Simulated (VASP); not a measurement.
Write the native input for VASP 6.6.1 that does the following.

| Quantity | Value |
| --- | --- |
| Task | relaxation of cell and atoms |
| Functional | PBE |
| Potentials or basis | VASP PAW PBE potentials, release 64 (Li_sv, Se) |
| Cutoff | 600 eV |
| k mesh | 6 × 6 × 10 |
| Occupations | gaussian, width 0.1 eV |
| Spin | no spin polarisation |
| Dipole correction | no |
| Further INCAR settings | ALGO = Normal; EDIFF = 1e-07; IBRION = 2; EDIFFG = -0.01; NSW = 100; ISIF = 3 |

The structure of LiSe4 lies in POSCAR:

```
LiSe4
1.0
    3.7642700741     -5.0096405088      0.0000000000
    3.7642700741      5.0096405088      0.0000000000
    0.0000000000      0.0000000000      4.3495387878
Li Se
1 4
Direct
    0.0000000000      0.0000000000      0.0000000000
    0.6101740447      0.3898259553      0.0000000000
    0.3898259553      0.6101740447      0.0000000000
    0.8441983585      0.8441983585      0.5000000000
    0.1558016415      0.1558016415      0.5000000000
```

This cell differs from its parent crystal: atoms taken out.

The input as run:

INCAR

```
PREC = Accurate
ENCUT = 600
EDIFF = 1E-7
ISMEAR = 0
SIGMA = 0.1
LREAL = False
LASPH = True
NELM = 80
ALGO = Normal
ISIF = 3
LWAVE = False
LCHARG = False
GGA = PE
IBRION = 2
NSW = 100
EDIFFG = -0.01
```

KPOINTS

```
Automatic mesh
0
Gamma
  6 6 10
```

Potentials or basis: VASP PAW PBE potentials, release 64 (Li_sv, Se).

Launch:

```bash
$ cat potpaw_PBE.64/Li_sv/POTCAR potpaw_PBE.64/Se/POTCAR > POTCAR
$ mpirun -np 1 vasp_std > vasp.out
```

It gave:

| Item | Value |
| --- | --- |
| Relaxed volume | 32.83 Å³/atom |
| Relaxed cell | a = 6.268 Å, b = 6.268 Å, c = 4.350 Å, α = 90.00°, β = 90.00°, γ = 106.16° |
| Space group after relaxing (to 0.1 Å) | Cmmm (No. 65) |
| Energy gained by relaxing | 0.0 meV/atom |
| Ionic steps | 4 |
| Pressure after relaxing | 0.0 GPa |
| Largest force after relaxing | 0.009 eV/Å |
| Band gap on the k mesh | zero (an odd number of electrons rules out a gap without spin polarisation) |

Caveat: the cell differs from its parent crystal (atoms taken out); the cutoff is under 1.25 times the usual one of these potentials, so pressure, stress and relaxed cells hold a basis-set (Pulay) error; an odd number of electrons without spin polarisation forces a metal; a magnetic or distorted state may lie lower.

Wall time 4.6 min on 1 thread of Intel(R) Xeon(R) 6975P-C (Granite Rapids), with other jobs on the host, peak memory 0.46 GiB.
